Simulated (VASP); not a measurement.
Set up this calculation in VASP 6.6.1, as the native input.

```
Task                               : single point
Functional                         : HSE06
Potentials or basis                : VASP PAW PBE potentials, release 64 (Ti_sv, O)
Cutoff                             : 520 eV
k mesh                             : 6 × 6 × 6
Occupations                        : gaussian, width 0.01 eV
Spin                               : no spin polarisation
Dipole correction                  : no
Grid for exact exchange (PRECFOCK) : Normal
Further INCAR settings             : ALGO = Normal; EDIFF = 1e-06; NBANDS = 19
Share of exact exchange            : 0.25
Screening parameter                : 0.2079 1/Å
```

TiO2:

```xyz
3
Lattice="0.0000 2.3968 2.2660 2.3968 0.0000 2.2660 2.3968 2.3968 0.0000" Properties=species:S:1:pos:R:3 pbc="T T T"
Ti    0.0000    0.0000    0.0000
O     1.1984    1.1984    1.1330
O     3.5952    3.5952    3.3989
```

This cell differs from its parent crystal: uniaxial z strain -5.5%.

One way to write it, as run:

POSCAR

```
TiO2
1.0
    0.0000000000      2.3968272579      2.2659604896
    2.3968272579      0.0000000000      2.2659604896
    2.3968272579      2.3968272579      0.0000000000
Ti O
1 2
Direct
    0.0000000000      0.0000000000      0.0000000000
    0.2500000000      0.2500000000      0.2500000000
    0.7500000000      0.7500000000      0.7500000000
```

INCAR.step1

```
PREC = Accurate
ENCUT = 520
EDIFF = 1E-5
ISMEAR = 0
SIGMA = 0.01
LREAL = False
LASPH = True
NELM = 80
ALGO = Normal
ISIF = 2
LWAVE = True
NBANDS = 19
GGA = PE
KPAR = 4
```

INCAR.step2

```
PREC = Accurate
ENCUT = 520
EDIFF = 1E-6
ISMEAR = 0
SIGMA = 0.01
LREAL = False
LASPH = True
NELM = 80
ALGO = Normal
ISIF = 2
LWAVE = False
LCHARG = True
GGA = PE
LHFCALC = True
HFSCREEN = 0.2079
PRECFOCK = Normal
LVHAR = True
NBANDS = 19
ISTART = 1
KPAR = 4
```

KPOINTS

```
Automatic mesh
0
Gamma
  6 6 6
```

Potentials or basis: VASP PAW PBE potentials, release 64 (Ti_sv, O).

Command:

```console
$ cat potpaw_PBE.64/Ti_sv/POTCAR potpaw_PBE.64/O/POTCAR > POTCAR
$ cp INCAR.step1 INCAR
$ mpirun -np 4 vasp_std > vasp.out
$ cp INCAR.step2 INCAR
$ mpirun -np 4 vasp_std > vasp.out
```

Results of the run:

```
Pressure               : 14.8 GPa
Band gap on the k mesh : 1.97 eV (least direct gap 2.85 eV)
```

Caveat: the cell differs from its parent crystal (uniaxial z strain -5.5%); the stress differs along the axes, from 2 to 39 GPa; the structure was generated, so it needn't be the stable form of TiO2; the PAW data sets were made with another functional, which shifts forces and pressure a little.

It took 45 min on 4 MPI ranks on Oxide Virtual Turin-like Processor (shared host), peak memory 0.24 GiB a rank.
